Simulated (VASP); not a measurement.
Write the native input for VASP 6.6.1 that does the following.

* Task: single point
* Functional: PBE
* Potentials or basis: VASP PAW PBE potentials, release 64 (Ga_d, B, As)
* Cutoff: 500 eV
* k mesh: 3 × 3 × 3
* Occupations: gaussian, width 0.2 eV
* Spin: no spin polarisation
* Dipole correction: no
* Further INCAR settings: ALGO = Normal; EDIFF = 1e-06; NBANDS = 41

The structure of Ga3BAs4 lies in POSCAR:

```
Ga3BAs4
1.0
    3.6269168210      2.0940014038      3.1148208685
   -3.6269168210      2.0940014038      3.1148208685
    0.0000000000     -4.1880028050      3.1148208703
Ga B As
3 1 4
Direct
    0.0000000000      0.0000000000      0.5000000000
    0.5000000000      0.0000000000      0.0000000000
    0.0000000000      0.5000000000      0.0000000000
    0.5000000000      0.5000000000      0.5000000000
    0.5000000000      0.5000000000      0.0000000000
    0.0000000000      0.5000000000      0.5000000000
    0.5000000000      0.0000000000      0.5000000000
    0.0000000000      0.0000000000      0.0000000000
```

The cell was generated, and may not be a known phase.

These files were run (other wordings do the same):

INCAR

```
  PREC = Accurate
  ENCUT = 500
  EDIFF = 1E-6
  ISMEAR = 0
  SIGMA = 0.2
  LREAL = False
  LASPH = True
  NELM = 120
  ALGO = Normal
  ISIF = 2
  LWAVE = False
  LCHARG = False
  GGA = PE
  NBANDS = 41
  GGA_COMPAT = False
```

KPOINTS

```
regular mesh
0
Gamma
  3 3 3
```

Potentials or basis: VASP PAW PBE potentials, release 64 (Ga_d, B, As).

Command:

```bash
$ cat potpaw_PBE.64/Ga_d/POTCAR potpaw_PBE.64/B/POTCAR potpaw_PBE.64/As/POTCAR > POTCAR
$ mpirun -np 1 vasp_std > vasp.out
```

It gave:

| Property | Result |
| --- | --- |
| Pressure | 0.3 GPa |
| Band gap on the k mesh | zero (bands 31 and 32 overlap by 1.11 eV) |

Caveat: the k points lie up to 0.40 Å⁻¹ apart, too coarse for converged energies and pressures of a metal.

It took 26 s on 1 thread of Intel Xeon 8481C, with other jobs on the host, peak memory 0.24 GiB.
